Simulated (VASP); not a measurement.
# Sc5Ge4 (I4/m) in VASP: single point with PBE

Aim: the single point of Sc5Ge4 with PBE.

Everything below comes from runs of VASP 6.6.1. Logs are shortened: lines on timing, memory, paths and dates and some standing lists are left out, and cuts for length are marked.

## 1. The cell of the first run

Symmetry: I4/m, No. 87, tetragonal system. The conventional cell has a = 10.006 Å, b = 10.006 Å, c = 3.503 Å, α = 90.00°, β = 90.00°, γ = 90.00°. Sc (site symmetry 4/m) has 4 Ge at 2.89 Å and 10 Sc at 2.93 to 3.50 Å within 3.8 Å. Sc (site symmetry m) has 5 Ge at 2.67 to 2.73 Å and 8 Sc at 2.93 to 3.50 Å within 3.6 Å. Within 3.6 Å of Ge (site symmetry m) lie 6 Sc at 2.67 to 2.89 Å and 6 Ge at 3.50 to 3.60 Å.

## 2. Single point, PBE

File INCAR:

```
PREC = Accurate
ENCUT = 520
EDIFF = 1E-6
ISMEAR = -1
SIGMA = 0.0169
LREAL = F
LASPH = T
NELM = 80
ALGO = Normal
ISIF = 2
LWAVE = F
LCHARG = F
GGA = PE
NBANDS = 66
```

File KPOINTS:

```
Automatic mesh
0
Gamma
  7 7 7
```

File POSCAR:

```
Sc5Ge4
1.0
    0.0000000000      0.0000000000      3.5025300000
    5.0029220000     -5.0029220000      1.7512650000
    5.0029220000      5.0029220000     -1.7512650000
Sc Ge
5 4
Direct
    0.0000000000      0.0000000000      0.0000000000
    0.3682000000      0.9368000000      0.6732000000
    0.3050000000      0.3268000000      0.9368000000
    0.6318000000      0.0632000000      0.3268000000
    0.6950000000      0.6732000000      0.0632000000
    0.2840000000      0.7678000000      0.3358000000
    0.0518000000      0.6642000000      0.7678000000
    0.7160000000      0.2322000000      0.6642000000
    0.9482000000      0.3358000000      0.2322000000
```

Potentials or basis: VASP PAW PBE potentials, release 64 (Sc_sv, Ge_d).

The run is started by

```
cat potpaw_PBE.64/Sc_sv/POTCAR potpaw_PBE.64/Ge_d/POTCAR > POTCAR
mpirun -np 1 vasp_std > vasp.out
```

OUTCAR:

```text
PREC = Accurate
   ENCUT = 520
   EDIFF = 1E-6
   ISMEAR = -1
   LREAL = F
   LASPH = T
   NELM = 80
   ISIF = 2
   GGA = PE

 ion  position               nearest neighbor table
   1  0.000  0.000  0.000-   6 2.89   7 2.89   8 2.89   9 2.89   4 2.93   5 2.93   4 2.93   5 2.93
                             2 2.93   3 2.93   2 2.93   3 2.93
   2  0.368  0.937  0.673-   6 2.67   7 2.69   7 2.69   8 2.73   8 2.73   1 2.93   1 2.93   4 3.14
                             4 3.14   5 3.33   3 3.33
   3  0.305  0.327  0.937-   7 2.67   8 2.69   8 2.69   9 2.73   9 2.73   1 2.93   1 2.93   5 3.14
                             5 3.14   2 3.33   4 3.33
   4  0.632  0.063  0.327-   8 2.67   9 2.69   9 2.69   6 2.73   6 2.73   1 2.93   1 2.93   2 3.14
                             2 3.14   5 3.33   3 3.33
   5  0.695  0.673  0.063-   9 2.67   6 2.69   6 2.69   7 2.73   7 2.73   1 2.93   1 2.93   3 3.14
                             3 3.14   4 3.33   2 3.33
   6  0.284  0.768  0.336-   2 2.67   5 2.69   5 2.69   4 2.73   4 2.73   1 2.89
   7  0.052  0.664  0.768-   3 2.67   2 2.69   2 2.69   5 2.73   5 2.73   1 2.89
   8  0.716  0.232  0.664-   4 2.67   3 2.69   3 2.69   2 2.73   2 2.73   1 2.89
   9  0.948  0.336  0.232-   5 2.67   4 2.69   4 2.69   3 2.73   3 2.73   1 2.89

  LATTYP: Found a body centered tetragonal cell.
 ALAT       =    10.0058440000
 C/A-ratio  =     0.3500484317

  Lattice vectors:

 A1 = (   5.0029220000,  -5.0029220000,  -1.7512650000)
 A2 = (  -5.0029220000,   5.0029220000,  -1.7512650000)
 A3 = (   5.0029220000,   5.0029220000,   1.7512650000)

Analysis of symmetry for initial positions (statically):
=====================================================================
 Subroutine PRICEL returns:
 Original cell was already a primitive cell.

 Routine SETGRP: Setting up the symmetry group for a
 body centered tetragonal supercell.

 Subroutine GETGRP returns: Found  8 space group operations
 (whereof  8 operations were pure point group operations)
 out of a pool of 16 trial point group operations.

The static configuration has the point symmetry C_4h.

Analysis of symmetry for dynamics (positions and initial velocities):
=====================================================================
 Subroutine PRICEL returns:
 Original cell was already a primitive cell.

 Routine SETGRP: Setting up the symmetry group for a
 body centered tetragonal supercell.

 Subroutine GETGRP returns: Found  8 space group operations
 (whereof  8 operations were pure point group operations)
 out of a pool of 16 trial point group operations.
[... 123 lines left out ...]
   POTIM  = 0.5000    time-step for ionic-motion
   TEBEG  =    0.0;   TEEND  =   0.0 temperature during run
   PSTRESS=    0.0 pullay stress
   NELECT =     111.0000    total number of electrons
   NUPDOWN=      -1.0000    fix difference up-down
   EMIN   =  10.00;   EMAX   =-10.00  energy-range for DOS
   EFERMI =   0.00;   METHOD = LEGACY
   ISMEAR =    -1;   SIGMA  =   0.02  broadening in eV -4-tet -1-fermi 0-gaus
   EFERMI_NEDOS =   21; number of points for ismear=-14 and -15
   IALGO  =     38    algorithm
   IMIX   =      4    mixing-type and parameters
     AMIX     =   0.40;   BMIX     =  1.00
     AMIX_MAG =   1.60;   BMIX_MAG =  1.00
  volume/ion in A,a.u.               =      19.48       131.47
  Fermi-wavevector in a.u.,A,eV,Ry     =   1.405711  2.656409 26.885432  1.976023
  Thomas-Fermi vector in A             =   2.528145
   LORBIT       =      0    0 simple, 1 ext, 2 COOP (PROOUT), +10 PAW based schemes
   GGA     = PE    functional components
   LHFCALC =     F    Hartree Fock is set to
   AEXX    =    0.0000 exact exchange contribution
   IVDW    =     0    specifies the selected vdW correction
   LEPSILON=     F    determine dielectric tensor
   LRPA    =     F    only Hartree local field effects (RPA)
 non-spin polarized calculation
  energy-cutoff  :      520.00
  volume of cell :      175.33
 maximum number of plane-waves:      4767
 NGX is ok and might be reduce to    28

 number of electron     111.0000002 magnetization

 Free energy of the ion-electron system (eV)
  ---------------------------------------------------
  ext. energy  EPLUGINS =         0.00000000
  ---------------------------------------------------
  free energy    TOTEN  =       -50.37373424 eV

  energy without entropy =      -50.36411822  energy(sigma->0) =      -50.36892623

 E-fermi :   5.1576     XC(G=0): -10.8183

 val. band max:        5.1563687521   @ k =   0.0000   0.2857   0.2857
 cond. band min:       5.1598309809   @ k =   0.4286  -0.0000   0.0000
 fundamental gap:      0.0034622288
 Fermi energy:         5.1576459502

 k-point     1 :       0.0000    0.0000    0.0000
  band No.  band energies     occupation
      1     -43.7552      2.00000
      2     -43.6100      2.00000
      3     -43.5871      2.00000
      4     -43.5853      2.00000
      5     -43.5853      2.00000
      6     -22.6557      2.00000
[... 1645 lines left out ...]
     65       8.0578      0.00000
     66       8.2079      0.00000

 [... further k-points ...]

------------------------ aborting loop because EDIFF is reached ----------------------------------------

  FORCE on cell =-STRESS in cart. coord.  units (eV):
  Direction    XX          YY          ZZ          XY          YZ          ZX
  --------------------------------------------------------------------------------------
  -------------------------------------------------------------------------------------
  Total       16.5207894     16.5207894     16.8451191     -0.0000007      0.0000000      0.0000000
  in kB      150.9670100    150.9670100    153.9307354     -0.0000067      0.0000000      0.0000000
  external PRESSURE =     151.9549184 kB  Pullay stress =       0.0000000 kB

 VOLUME and BASIS-vectors are now :
 -----------------------------------------------------------------------------
  energy-cutoff  :      520.00
  volume of cell :      175.33
      direct lattice vectors                 reciprocal lattice vectors
     0.000000000  0.000000000  3.502530000     0.000000000  0.099941594  0.285507904
     5.002922000 -5.002922000  1.751265000     0.099941594 -0.099941594  0.000000000
     5.002922000  5.002922000 -1.751265000     0.099941594  0.099941594  0.000000000

 POSITION                                       TOTAL-FORCE (eV/Angst)
 -----------------------------------------------------------------------------------
      0.00000      0.00000      0.00000        -0.000000      0.000000     -0.000000
      8.05470     -1.31877      1.75127        -0.597021     -0.362264      0.000000
      6.32169      3.05178      0.00000         0.362264     -0.597021      0.000000
      1.95114      1.31877      1.75127         0.597021      0.362264     -0.000000
      3.68415     -3.05178      3.50253        -0.362264      0.597021     -0.000000
      5.52122     -2.16126      1.75127        -0.240124      0.101328      0.000000
      7.16418      0.51830      0.00000        -0.101328     -0.240124      0.000000
      4.48462      2.16126      1.75127         0.240124     -0.101328     -0.000000
      2.84166     -0.51830      3.50253         0.101328      0.240124     -0.000000
 -----------------------------------------------------------------------------------
    total drift:                                0.000000     -0.000000      0.000000

  FREE ENERGIE OF THE ION-ELECTRON SYSTEM (eV)
  ---------------------------------------------------
  free  energy   TOTEN  =       -50.3737342400 eV

  energy  without entropy=      -50.3641182202  energy(sigma->0) =      -50.36892623
```

OSZICAR:

```text
N       E                     dE             d eps       ncg     rms          rms(c)
DAV:   1     0.217762863172E+04    0.21776E+04   -0.46103E+04  7718   0.363E+03
DAV:   2     0.349980591033E+03   -0.18276E+04   -0.17802E+04  7920   0.115E+03
DAV:   3    -0.772921509254E+01   -0.35771E+03   -0.34720E+03  9384   0.425E+02
DAV:   4    -0.525491557825E+02   -0.44820E+02   -0.41430E+02 10130   0.137E+02
DAV:   5    -0.552008954030E+02   -0.26517E+01   -0.25289E+01 10576   0.348E+01    0.187E+01
DAV:   6    -0.509633698014E+02    0.42375E+01   -0.15297E+01 10120   0.333E+01    0.654E+00
DAV:   7    -0.505536301957E+02    0.40974E+00   -0.34910E+00  8896   0.141E+01    0.346E+00
DAV:   8    -0.503965713247E+02    0.15706E+00   -0.12344E+00 10040   0.844E+00    0.161E+00
DAV:   9    -0.503759311977E+02    0.20640E-01   -0.14862E-01  9232   0.289E+00    0.680E-01
DAV:  10    -0.503736288130E+02    0.23024E-02   -0.28663E-02 10880   0.122E+00    0.159E-01
DAV:  11    -0.503736840963E+02   -0.55283E-04   -0.35879E-03 10072   0.445E-01    0.636E-02
DAV:  12    -0.503737152250E+02   -0.31129E-04   -0.37311E-04 10760   0.152E-01    0.323E-02
DAV:  13    -0.503737330762E+02   -0.17851E-04   -0.77920E-05 10200   0.587E-02    0.925E-03
DAV:  14    -0.503737341897E+02   -0.11135E-05   -0.15520E-05  8544   0.338E-02    0.470E-03
DAV:  15    -0.503737342400E+02   -0.50291E-07   -0.28982E-06  5872   0.125E-02
   1 F= -.50373734E+02 E0= -.50368926E+02  d E =-.961602E-02
```

It took 23 min on 1 thread of Intel Xeon 8259CL, shared host; peak memory 0.56 GiB.

Results:

- Free energy: -50.3737 eV
- Pressure: 15.2 GPa
- Largest force: 0.698 eV/Å
- Band gap on the k mesh: zero (an odd number of electrons rules out a gap without spin polarisation)

Forces in eV/Å, atoms in the order of the input:
```
Sc   0.000  0.000  0.000
Sc  -0.597 -0.362  0.000
Sc   0.362 -0.597  0.000
Sc   0.597  0.362  0.000
Sc  -0.362  0.597  0.000
Ge  -0.240  0.101  0.000
Ge  -0.101 -0.240  0.000
Ge   0.240 -0.101  0.000
Ge   0.101  0.240  0.000
```

Levels at points of the mesh, in eV from the Fermi level:
```tsv
k point	band 53	band 54	band 55	band 56	band 57	band 58	band 59	band 60
(0.00, 0.00, 0.00)	-0.24	-0.08	0.31	0.31	0.91	0.96	0.96	1.36
```

Caveat: the cell stands under pressure; an odd number of electrons without spin polarisation forces a metal; a magnetic or distorted state may lie lower.
